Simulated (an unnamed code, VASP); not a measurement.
## Two plane-wave programs on CdH6

INCAR

```
SYSTEM = CdH6
PREC = Accurate
ENCUT = 600
EDIFF = 1E-7
ISMEAR = 0
SIGMA = 0.02
LREAL = .False.
LASPH = .True.
NELM = 60
ALGO = Normal
ISIF = 3
LWAVE = .False.
LCHARG = .False.
GGA = PE
IBRION = 2
NSW = 100
EDIFFG = -0.01
```

KPOINTS

```
regular mesh
0
Gamma
  4 4 4
  0 0 0
```

The input POSCAR:

```
CdH6
1.0
    5.9541879076      0.0000000000      0.0000000000
    0.0000000000      5.9541879076      0.0000000000
    0.0000000000      0.0000000000      5.9541879076
Cd H
1 6
Direct
    0.0000000000      0.0000000000      0.0000000000
    0.9369926700      0.5000000000      0.5000000000
    0.0630073300      0.5000000000      0.5000000000
    0.5000000000      0.5000000000      0.9369926700
    0.5000000000      0.5000000000      0.0630073300
    0.5000000000      0.0630073300      0.5000000000
    0.5000000000      0.9369926700      0.5000000000
```

Input for the unnamed code:

```yaml
crystal:
  lattice:
    - [5.9541879076, 0.0, 0.0]
    - [0.0, 5.9541879076, 0.0]
    - [0.0, 0.0, 5.9541879076]
  atoms:
    - { symbol: Cd, position: [0.0, 0.0, 0.0] }
    - { symbol: H, position: [0.93699267, 0.5, 0.5] }
    - { symbol: H, position: [0.06300733, 0.5, 0.5] }
    - { symbol: H, position: [0.5, 0.5, 0.93699267] }
    - { symbol: H, position: [0.5, 0.5, 0.06300733] }
    - { symbol: H, position: [0.5, 0.06300733, 0.5] }
    - { symbol: H, position: [0.5, 0.93699267, 0.5] }
basis:
  ecutwfc: 420
kpoints:
  mp_grid: { grid: [4, 4, 4] }
hamiltonian:
  xc: pbe
scf:
  occupations: { method: gaussian, width: 0.02 }
output:
  forces: true
  stress: true
  eigenvalues: true
  write_density: true
  write_potential: true
  elf: true
  volumetric_format: npy
relax:
  adjacent_minimum: "off"
  f_tol: 0.01
  max_steps: 80
  cell: { stress_tol: 0.05 }
```

Change from the starting cell: species swapped into the YB6 type (Pm-3m, No. 221).

Alike in both runs: task relaxation of cell and atoms; functional PBE; k mesh 4 × 4 × 4; occupations gaussian, width 0.02 eV; no spin polarisation.

|  | VASP | unnamed code |
| --- | --- | --- |
| version | VASP 6.6.1 | unnamed code |
| potentials or method | VASP PAW PBE potentials, release 64 (Cd, H) | scalar-relativistic, plane waves, PAW |
| plane-wave cutoff (eV) | 600 | 420 |
| valence electrons in the cell | 18 | 26 |

|  | VASP | unnamed code | unnamed code less VASP |
| --- | --- | --- | --- |
| gap on the k mesh at the Fermi level, each at its own relaxed structure (eV) | 3.76 | 3.76 | -0.001 |
| relaxed volume (Å³/atom) | 30.15 | 30.16 | +0.003 |
| relaxed length of the cell vector where the two differ most in proportion (Å) | 5.954 | 5.954 | +0.0002 |

VASP's potentials hold 18 valence electrons a cell and the unnamed code's 26, so a difference there can come from the potentials and not from the codes. The unnamed code's warnings: xc potential rough in thin density.

Time and hardware:

|  | unnamed code | VASP |
| --- | --- | --- |
| wall time | 10 s | not given |
| run on | 1 thread | 1 core |
| processor | Intel Xeon at 2.5 GHz (Skylake/Cascade Lake) | virtual AMD Turin |
| launch command | `dft run input.yaml --threads 1 --pin off --max-ram 2560MiB --backend cpu --events-out ev --progress --plain --runs-dir out` | `mpirun -np 1 vasp_std > vasp.out` |

Each time is that of a single run on a shared host, so it is rough. The unnamed code's time covers its whole relaxation, of 2 steps. The unnamed code was a development build. These times show the scale of the cost.
